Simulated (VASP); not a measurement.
AlSn:

```
Al Sn
1.0
     4.19811    0.00000    0.00000
    -2.09905    3.63567    0.00000
     0.00000    0.00000    3.30685
Al Sn
1 1
Direct
  0.00000 0.00000 0.00000
  0.33333 0.66667 0.50000
```

| Item | Value |
| --- | --- |
| Program | VASP 6.6.1 |
| Task | relaxation of cell and atoms |
| Functional | PBEsol |
| Potentials or basis | VASP PAW PBE potentials, release 64 (Al, Sn_d) |
| Cutoff | 500 eV |
| k mesh | 8 × 8 × 9 |
| Occupations | methfessel-paxton, width 0.1 eV |
| Spin | no spin polarisation |

At the start: pressure -2.2 GPa; volume 25.24 Å³/atom.

Problem. Where does the relaxation end?

Solution. Over 6 steps the energy falls by 12.4 meV/atom and the volume is 24.28 Å³/atom (-3.8 %); space group P-6m2 (No. 187, to 0.1 Å) before and after.

Step by step:
```
step  energy change (eV)  largest force (eV/Å)  pressure (GPa)  volume (Å³)
   1              0.0000                0.0000           -2.22        50.47
   2             -0.0230                0.0000            0.66        47.95
   3             -0.0234                0.0000            0.32        48.21
   4             -0.0234                0.0000            0.27        48.26
   5             -0.0246                0.0000            0.08        48.46
   6             -0.0249                0.0000           -0.02        48.56
```

Final structure:
```
Al Sn
1.0
     4.18825    0.00000    0.00000
    -2.09412    3.62713    0.00000
     0.00000    0.00000    3.19672
Al Sn
1 1
Direct
  0.00000 0.00000 0.00000
  0.33333 0.66667 0.50000
```

Caveat: the PAW data sets were made with another functional, which shifts forces and pressure a little.

Run time: the PBEsol cell relaxation behind this (2 atoms in its input) needed 67 s on one MPI rank of Intel Xeon (Emerald Rapids). Command: `mpirun -np 1 vasp_std > vasp.out`. The host was shared with other jobs, which can slow a run.
